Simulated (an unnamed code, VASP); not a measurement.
**Si: VASP beside the unnamed code**

```xyz
2
Lattice="2.6399 0.0000 0.0000 -1.3200 2.2863 0.0000 0.0000 0.0000 4.5510" Properties=species:S:1:pos:R:3 pbc="T T T"
Si    0.0000    1.5242    1.1378
Si    1.3200    0.7621    3.4133
```

Alike in both runs: functional r2SCAN; k mesh 18 × 18 × 10; occupations gaussian, width 0.1 eV; no spin polarisation.

The unnamed code relaxed the structure, and its values are those at the end. VASP's run is a single point on that final structure, the one shown.

|  | VASP | unnamed code |
| --- | --- | --- |
| version | VASP 6.6.1 | unnamed code |
| potentials or method | VASP PAW PBE potentials, release 64 (Si) | scalar-relativistic, plane waves, PAW |
| plane-wave cutoff (eV) | 520 | 500 |
| valence electrons in the cell | 8 | 8 |

```tsv
	VASP	unnamed code	unnamed code less VASP
gap on the k mesh at the Fermi level (eV)	none	none	-
pressure (GPa)	0.0	0.0	-0.04
```

VASP's potentials were made for PBE, not for r2SCAN. A gap of «none» marks a metal or a gap that the smearing closes. The functional is the same, so the differences come from potentials, cutoffs and numerics.

How long it took:

- unnamed code: 39 s of wall time on 1 thread of a virtual AMD Turin (Zen 5), started by `dft run input.yaml --threads 1 --pin off --max-ram 2560MiB --backend cpu --events-out ev --progress --plain --runs-dir out`.

Each run was timed once on a shared host, so it is rough. The unnamed code's time covers its whole relaxation, of 6 steps. The unnamed code was a development build. These times show the scale of the cost.
